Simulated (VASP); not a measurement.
# FeSi6 (Pm-3m) in VASP: single point with PBE

Aim: the single point of FeSi6 with PBE.

Everything below comes from runs of VASP 6.6.1. Logs are shortened: lines on timing, memory, paths and dates and some standing lists are left out, and cuts for length are marked.

## (1) The cell of the first run

It takes space group Pm-3m (No. 221, cubic). The conventional cell has a = 4.897 Å, b = 4.897 Å, c = 4.897 Å, α = 90.00°, β = 90.00°, γ = 90.00°. Within 4.7 Å of Fe (site symmetry m-3m) lie 24 Si at 3.61 Å. Within 2.7 Å of Si (site symmetry 4mm) lie 5 Si at 2.01 to 2.06 Å.

The cell was generated, and may not be a known phase.

## (2) Single point, PBE, collinear spin, ferromagnetic start

Input file INCAR:

```
PREC = Accurate
ENCUT = 600
EDIFF = 1E-6
ISMEAR = 0
SIGMA = 0.1
LREAL = F
LASPH = T
NELM = 200
ALGO = Normal
ISIF = 2
LWAVE = F
LCHARG = T
ISPIN = 2
MAGMOM = 4 0 0 0 0 0 0
LORBIT = 11
LMAXMIX = 4
GGA = PE
LELF = T
LVHAR = T
NBANDS = 29
GGA_COMPAT = F
```

Input file KPOINTS:

```
regular mesh
0
Gamma
  4 4 4
```

Input file POSCAR:

```
FeSi6
1.0
    4.8965178600      0.0000000000      0.0000000000
    0.0000000000      4.8965178600      0.0000000000
    0.0000000000      0.0000000000      4.8965178600
Fe Si
1 6
Direct
    0.0000000000      0.0000000000      0.0000000000
    0.2099999900      0.5000000000      0.5000000000
    0.5000000000      0.2099999900      0.5000000000
    0.7900000100      0.5000000000      0.5000000000
    0.5000000000      0.7900000100      0.5000000000
    0.5000000000      0.5000000000      0.2099999900
    0.5000000000      0.5000000000      0.7900000100
```

Potentials or basis: VASP PAW PBE potentials, release 64 (Fe, Si).

On the command line:

```sh
> cat potpaw_PBE.64/Fe/POTCAR potpaw_PBE.64/Si/POTCAR > POTCAR
> mpirun -np 1 vasp_std > vasp.out
```

OUTCAR:

```text
PREC = Accurate
   ENCUT = 600
   EDIFF = 1E-6
   ISMEAR = 0
   LREAL = F
   LASPH = T
   NELM = 200
   ISIF = 2
   ISPIN = 2
   LORBIT = 11
   GGA = PE

 ion  position               nearest neighbor table
   1  0.000  0.000  0.000-
   2  0.210  0.500  0.500-   3 2.01   5 2.01   6 2.01   7 2.01   4 2.06   4 2.84
   3  0.500  0.210  0.500-   2 2.01   4 2.01   6 2.01   7 2.01   5 2.06   5 2.84
   4  0.790  0.500  0.500-   3 2.01   5 2.01   6 2.01   7 2.01   2 2.06   2 2.84
   5  0.500  0.790  0.500-   2 2.01   4 2.01   6 2.01   7 2.01   3 2.06   3 2.84
   6  0.500  0.500  0.210-   2 2.01   3 2.01   4 2.01   5 2.01   7 2.06   7 2.84
   7  0.500  0.500  0.790-   2 2.01   3 2.01   4 2.01   5 2.01   6 2.06   6 2.84

  LATTYP: Found a simple cubic cell.
 ALAT       =     4.8965178600

  Lattice vectors:

 A1 = (   4.8965178600,   0.0000000000,   0.0000000000)
 A2 = (   0.0000000000,   4.8965178600,   0.0000000000)
 A3 = (   0.0000000000,   0.0000000000,   4.8965178600)

Analysis of symmetry for initial positions (statically):
=====================================================================
 Subroutine PRICEL returns:
 Original cell was already a primitive cell.

 Routine SETGRP: Setting up the symmetry group for a
 simple cubic supercell.

 Subroutine GETGRP returns: Found 48 space group operations
 (whereof 48 operations were pure point group operations)
 out of a pool of 48 trial point group operations.

The static configuration has the point symmetry O_h .

Analysis of symmetry for dynamics (positions and initial velocities):
=====================================================================
 Subroutine PRICEL returns:
 Original cell was already a primitive cell.

 Routine SETGRP: Setting up the symmetry group for a
 simple cubic supercell.

 Subroutine GETGRP returns: Found 48 space group operations
 (whereof 48 operations were pure point group operations)
 out of a pool of 48 trial point group operations.

The dynamic configuration has the point symmetry O_h .

Analysis of structural, dynamic, and magnetic symmetry:
=====================================================================
 Subroutine PRICEL returns:
 Original cell was already a primitive cell.

 Routine SETGRP: Setting up the symmetry group for a
 simple cubic supercell.

 Subroutine GETGRP returns: Found 48 space group operations
 (whereof 48 operations were pure point group operations)
 out of a pool of 48 trial point group operations.

The overall configuration has the point symmetry O_h .

 Subroutine INISYM returns: Found 48 space group operations
 (whereof 48 operations are pure point group operations),
 and found     1 'primitive' translations

----------------------------------------------------------------------------------------

                                     Primitive cell

  volume of cell :     117.3984

  direct lattice vectors                    reciprocal lattice vectors
     4.896517860  0.000000000  0.000000000     0.204226765  0.000000000  0.000000000
     0.000000000  4.896517860  0.000000000     0.000000000  0.204226765  0.000000000
     0.000000000  0.000000000  4.896517860     0.000000000  0.000000000  0.204226765

  length of vectors
     4.896517860  4.896517860  4.896517860     0.204226765  0.204226765  0.204226765

  position of ions in fractional coordinates (direct lattice)
     0.000000000  0.000000000  0.000000000
     0.209999990  0.500000000  0.500000000
     0.500000000  0.209999990  0.500000000
     0.790000010  0.500000000  0.500000000
     0.500000000  0.790000010  0.500000000
     0.500000000  0.500000000  0.209999990
     0.500000000  0.500000000  0.790000010

  ion indices of the primitive-cell ions
   primitive index   ion index
                 1           1
                 2           2
                 3           3
                 4           4
                 5           5
                 6           6
                 7           7

----------------------------------------------------------------------------------------
[... 38 lines left out ...]
   number of dos      NEDOS =    301   number of ions     NIONS =      7
   total plane-waves  NPLWV =  64000
   dimension x,y,z NGX =    40 NGY =   40 NGZ =   40
   dimension x,y,z NGXF=    80 NGYF=   80 NGZF=   80
   ions per type =               1   6
   NGX,Y,Z   is equivalent  to a cutoff of  13.58, 13.58, 13.58 a.u.
   NGXF,Y,Z  is equivalent  to a cutoff of  27.16, 27.16, 27.16 a.u.
 SYSTEM =  unknown system
   PREC   = accura    normal or accurate (medium, high low for compatibility)
   ISTART =      0    job   : 0-new  1-cont  2-samecut
   ICHARG =      2    charge: 1-file 2-atom 10-const
   ISPIN  =      2    spin polarized calculation?
   LNONCOLLINEAR =      F non collinear calculations
   LSORBIT =      F    spin-orbit coupling
   LASPH  =      T    aspherical Exc in radial PAW
   ENCUT  =  600.0 eV  44.10 Ry    6.64 a.u.   9.78  9.78  9.78*2*pi/ulx,y,z
   NELM   =    200;   NELMIN=  2; NELMDL= -5     # of ELM steps
   EDIFF  = 0.1E-05   stopping-criterion for ELM
   LREAL  =      F    real-space projection
   EDIFFG = 0.1E-04   stopping-criterion for IOM
   NSW    =      0    number of steps for IOM
   IBRION =     -1    ionic relax: 0-MD 1-quasi-New 2-CG
   NFREE  =      0    steps in history (QN), initial steepest desc. (CG)
   ISIF   =      2    stress and relaxation
   ISYM   =      2    0-nonsym 1-usesym 2-fastsym
   POTIM  = 0.5000    time-step for ionic-motion
   TEBEG  =    0.0;   TEEND  =   0.0 temperature during run
   PSTRESS=    0.0 pullay stress
   NELECT =      32.0000    total number of electrons
   NUPDOWN=      -1.0000    fix difference up-down
   EMIN   =  10.00;   EMAX   =-10.00  energy-range for DOS
   EFERMI =   0.00;   METHOD = LEGACY
   ISMEAR =     0;   SIGMA  =   0.10  broadening in eV -4-tet -1-fermi 0-gaus
   EFERMI_NEDOS =   21; number of points for ismear=-14 and -15
   IALGO  =     38    algorithm
   IMIX   =      4    mixing-type and parameters
     AMIX     =   0.40;   BMIX     =  1.00
     AMIX_MAG =   1.60;   BMIX_MAG =  1.00
  volume/ion in A,a.u.               =      16.77       113.18
  Fermi-wavevector in a.u.,A,eV,Ry     =   1.061461  2.005871 15.329684  1.126700
  Thomas-Fermi vector in A             =   2.196878
   LORBIT       =     11    0 simple, 1 ext, 2 COOP (PROOUT), +10 PAW based schemes
   GGA     = PE    functional components
   LHFCALC =     F    Hartree Fock is set to
   AEXX    =    0.0000 exact exchange contribution
   IVDW    =     0    specifies the selected vdW correction
   LEPSILON=     F    determine dielectric tensor
   LRPA    =     F    only Hartree local field effects (RPA)
 spin polarized calculation
 Gauss-broadening in eV      SIGMA  =   0.10
  energy-cutoff  :      600.00
  volume of cell :      117.40
 maximum number of plane-waves:      3952
 NGX is ok and might be reduce to    40

 number of electron      32.0000000 magnetization       0.0072848

 number of electron      32.0000000 magnetization      -0.3752880

 Free energy of the ion-electron system (eV)
  ---------------------------------------------------
  ext. energy  EPLUGINS =         0.00000000
  ---------------------------------------------------
  free energy    TOTEN  =       -18.79825967 eV

  energy without entropy =      -18.75232811  energy(sigma->0) =      -18.77529389

 E-fermi :   7.2954     XC(G=0):  -9.9948

 val. band max:        7.2811960354   @ k =   0.5000   0.5000   0.0000
 cond. band min:       7.3035017864   @ k =   0.2500   0.0000   0.0000
 fundamental gap:      0.0223057510
 Fermi energy:         7.2954304635

 spin component 1

 k-point     1 :       0.0000    0.0000    0.0000
  band No.  band energies     occupation
      1     -10.5086      1.00000
      2      -2.8788      1.00000
      3      -2.8788      1.00000
      4      -2.8788      1.00000
      5      -1.5125      1.00000
      6      -1.0906      1.00000
[... 299 lines left out ...]
     27      10.6938      0.00000
     28      10.6938      0.00000
 Fermi energy:         7.2954304635

 spin component 2

 k-point     1 :       0.0000    0.0000    0.0000
  band No.  band energies     occupation
      1     -10.5263      1.00000
      2      -2.9065      1.00000
      3      -2.9065      1.00000
      4      -2.9065      1.00000
      5      -1.5086      1.00000
      6      -1.0755      1.00000
[... 299 lines left out ...]
     27      10.6835      0.00000
     28      10.6835      0.00000
 [bands above 28 left out]

------------------------ aborting loop because EDIFF is reached ----------------------------------------

  FORCE on cell =-STRESS in cart. coord.  units (eV):
  Direction    XX          YY          ZZ          XY          YZ          ZX
  --------------------------------------------------------------------------------------
  -------------------------------------------------------------------------------------
  Total       48.2943285     48.2943285     48.2943285      0.0000000      0.0000000      0.0000000
  in kB      659.0899445    659.0899445    659.0899445      0.0000000      0.0000000      0.0000000
  external PRESSURE =     659.0899445 kB  Pullay stress =       0.0000000 kB

 VOLUME and BASIS-vectors are now :
 -----------------------------------------------------------------------------
  energy-cutoff  :      600.00
  volume of cell :      117.40
      direct lattice vectors                 reciprocal lattice vectors
     4.896517860  0.000000000  0.000000000     0.204226765  0.000000000  0.000000000
     0.000000000  4.896517860  0.000000000     0.000000000  0.204226765  0.000000000
     0.000000000  0.000000000  4.896517860     0.000000000  0.000000000  0.204226765

 POSITION                                       TOTAL-FORCE (eV/Angst)
 -----------------------------------------------------------------------------------
      0.00000      0.00000      0.00000        -0.000000     -0.000000      0.000000
      1.02827      2.44826      2.44826       -10.783564     -0.000000     -0.000000
      2.44826      1.02827      2.44826        -0.000000    -10.783564      0.000000
      3.86825      2.44826      2.44826        10.783564      0.000000      0.000000
      2.44826      3.86825      2.44826         0.000000     10.783564     -0.000000
      2.44826      2.44826      1.02827        -0.000000     -0.000000    -10.783564
      2.44826      2.44826      3.86825         0.000000      0.000000     10.783564
 -----------------------------------------------------------------------------------
    total drift:                               -0.000000     -0.000000     -0.000000

  FREE ENERGIE OF THE ION-ELECTRON SYSTEM (eV)
  ---------------------------------------------------
  free  energy   TOTEN  =       -18.7982596712 eV

  energy  without entropy=      -18.7523281149  energy(sigma->0) =      -18.77529389

 total charge

# of ion       s       p       d       tot
------------------------------------------
    1        0.385   0.054   6.181   6.620
    2        0.828   1.236   0.000   2.064
    3        0.828   1.236   0.000   2.064
    4        0.828   1.236   0.000   2.064
    5        0.828   1.236   0.000   2.064
    6        0.828   1.236   0.000   2.064
    7        0.828   1.236   0.000   2.064
--------------------------------------------------
tot          5.354   7.467   6.181  19.002

 magnetization (x)

# of ion       s       p       d       tot
------------------------------------------
    1       -0.032   0.001  -0.244  -0.275
    2       -0.001  -0.006   0.000  -0.006
    3       -0.001  -0.006   0.000  -0.006
    4       -0.001  -0.006   0.000  -0.006
    5       -0.001  -0.006   0.000  -0.006
    6       -0.001  -0.006   0.000  -0.006
    7       -0.001  -0.006   0.000  -0.006
--------------------------------------------------
tot         -0.037  -0.033  -0.244  -0.314
```

It took 3.7 min on 1 thread of Intel Xeon 8481C, shared host; peak memory 0.32 GiB.

Results:

- Free energy: -18.7983 eV
- Pressure: 65.9 GPa
- Largest force: 10.784 eV/Å
- Net moment: -0.38 μB per cell
- Site moments: Fe -0.28; Si -0.01 μB
- Valence electrons inside the program's atomic spheres: Fe 6.62; Si 2.06

Forces in eV/Å, atoms in the order of the input:
```
Fe    0.000   0.000   0.000
Si  -10.784   0.000   0.000
Si    0.000 -10.784   0.000
Si   10.784   0.000   0.000
Si    0.000  10.784   0.000
Si    0.000   0.000 -10.784
Si    0.000   0.000  10.784
```

Caveat: the cell stands under pressure; forces of over 1 eV/Å act on the atoms, so gaps and moduli don't describe the material at rest.
